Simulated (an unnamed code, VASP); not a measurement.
## One calculation of Cr, two programs

File INCAR:

```
PREC = Accurate ; ENCUT = 520
EDIFF = 1E-6 ; ISMEAR = 0
SIGMA = 0.05 ; LREAL = F
LASPH = T ; NELM = 150
ALGO = Normal ; ISIF = 2
LWAVE = F ; LCHARG = F
ISPIN = 2 ; MAGMOM = 0.99 -0.99
LORBIT = 11 ; LMAXMIX = 4
GGA = PE ; NBANDS = 23
```

File KPOINTS:

```
Automatic mesh
0
Gamma
  16 16 16
```

The input POSCAR:

```
Cr
1.0
    2.8276901231      0.0000000000      0.0000000000
    0.0000000000      2.8276901231      0.0000000000
    0.0000000000      0.0000000000      2.8276901231
Cr
2
Direct
    0.0000000000      0.0000000000      0.0000000000
    0.5000000000      0.5000000000      0.5000000000
```

Input for the unnamed code:

```yaml
crystal:
  lattice:
    - [2.8276901231, 0.0, 0.0]
    - [0.0, 2.8276901231, 0.0]
    - [0.0, 0.0, 2.8276901231]
  atoms:
    - { symbol: Cr, position: [0.0, 0.0, 0.0], spin: 0.99 }
    - { symbol: Cr, position: [0.5, 0.5, 0.5], spin: -0.99 }
basis:
  ecutwfc: 420
  ecutrho_ratio: 4
kpoints:
  mp_grid: { grid: [16, 16, 16] }
hamiltonian:
  xc: pbe
scf:
  occupations: { method: gaussian, width: 0.05 }
output:
  forces: true
  stress: true
  eigenvalues: true
  populations: true
magnetization:
  spin_polarized: true
```

Alike in both runs: task single point; functional PBE; k mesh 16 × 16 × 16; occupations gaussian, width 0.05 eV; collinear spin.

```csv
,VASP,unnamed code
version,VASP 6.6.1,unnamed code
potentials or method,"VASP PAW PBE potentials, release 64 (Cr_pv)","scalar-relativistic, plane waves, PAW"
plane-wave cutoff (eV),520,420
valence electrons in the cell,24,28
```

|  | VASP | unnamed code | unnamed code less VASP |
| --- | --- | --- | --- |
| gap on the k mesh at the Fermi level (eV) | none | none | - |
| pressure (GPa) | 8.5 | 8.7 | +0.28 |
| net moment per atom (μB) | 0.00 | 0.00 | 0.000 |
| size of the moment on the site where the two differ most (μB) | 0.86 | 0.78 | -0.085 |

Site moments also hang on the region over which each program counts them. A gap of «none» marks a metal or a gap that the smearing closes. VASP's potentials hold 24 valence electrons a cell and the unnamed code's 28, so a difference there can come from the potentials and not from the codes.

Run times:

|  | unnamed code | VASP |
| --- | --- | --- |
| wall time | 19 s | not given |
| run on | 1 thread | 1 core |
| processor | Arm Neoverse N1 | AMD EPYC 9R45 (Zen 5) |
| launch command | `dft run input.yaml --threads 1 --pin off --max-ram 2560MiB --backend cpu --events-out ev --progress --plain --runs-dir out` | `mpirun -np 1 vasp_std > vasp.out` |

Each time is that of a single run on a host shared with other jobs, which can slow it. A run may also have computed things that aren't shown. The unnamed code was a development build. These times show the scale of the cost.
